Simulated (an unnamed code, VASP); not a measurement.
**AlBSb2: VASP beside the unnamed code**

File POSCAR:

```
AlBSb2
1.0
    3.9246947172      0.0000000000      0.0000000000
    0.0000000000      3.9246947172      0.0000000000
    0.0000000000      0.0000000000      5.7600302773
B Sb Al
1 2 1
Direct
    0.0000000000      0.0000000000      0.0000000000
    0.0000000000      0.5000000000      0.2148476448
    0.5000000000      0.0000000000      0.7851523552
    0.5000000000      0.5000000000      0.5000000000
```

The input INCAR.step1:

```
PREC = Accurate
ENCUT = 620
ISMEAR = -1
SIGMA = 0.02
LREAL = False
LASPH = True
NELM = 120
NBANDS = 26
GGA = PE
ALGO = Normal
EDIFF = 1E-5
LWAVE = True
LCHARG = False
GGA_COMPAT = False
```

INCAR.step2

```
PREC = Accurate
ENCUT = 620
EDIFF = 1E-6
ISMEAR = -1
SIGMA = 0.02
LREAL = False
LASPH = True
NELM = 120
ALGO = Normal
ISIF = 2
LWAVE = False
LCHARG = False
METAGGA = R2SCAN
LMIXTAU = True
NBANDS = 26
ISTART = 1
GGA_COMPAT = False
```

File KPOINTS:

```
Automatic mesh
0
Gamma
  6 6 4
```

Input for the unnamed code:

```yaml
crystal:
  lattice:
    - [3.9246947172, 0.0, 0.0]
    - [0.0, 3.9246947172, 0.0]
    - [0.0, 0.0, 5.7600302773]
  atoms:
    - { symbol: B, position: [0.0, 0.0, 0.0] }
    - { symbol: Sb, position: [0.0, 0.5, 0.2148476448] }
    - { symbol: Al, position: [0.5, 0.5, 0.5] }
    - { symbol: Sb, position: [0.5, 0.0, 0.7851523552] }
kpoints:
  mp_grid: { grid: [6, 6, 4] }
hamiltonian:
  xc: r2scan
scf:
  occupations: { method: fermi_dirac, width: 0.02 }
  n_extra_bands: 5
output:
  forces: true
  stress: true
  eigenvalues: true
```

Alike in both runs: task single point; functional r2SCAN; k mesh 6 × 6 × 4; occupations fermi-dirac, width 0.02 eV; no spin polarisation.

|  | VASP | unnamed code |
| --- | --- | --- |
| version | VASP 6.6.1 | unnamed code |
| potentials or method | VASP PAW PBE potentials, release 64 (B, Sb_d_GW, Al) | plane waves, PAW |
| plane-wave cutoff (eV) | 620 | 500 |
| valence electrons in the cell | 36 | 36 |

|  | VASP | unnamed code | unnamed code less VASP |
| --- | --- | --- | --- |
| pressure (GPa) | 5.1 | 5.1 | +0.06 |
| rms of the force components (eV/Å) | 0.029 | 0.036 | +0.0071 |

VASP's potentials were made for PBE, not for r2SCAN.

Neither program's run includes spin-orbit coupling.

Cost of the runs:

|  | VASP | unnamed code |
| --- | --- | --- |
| wall time | not given | 7.3 s |
| run on | 1 core | 2 threads |
| processor | Intel Xeon Platinum 8259CL (Skylake/Cascade Lake) | Arm Neoverse V1 |
| launch command | `mpirun -np 1 vasp_std > vasp.out` | `dft run input.yaml --threads 2 --pin off --max-ram 2764MiB --backend cpu --events-out ev --progress --plain --runs-dir out` |

Each time is that of a single run on a shared host, so it is rough. A time includes anything else that the run computed. The unnamed code was a development build.
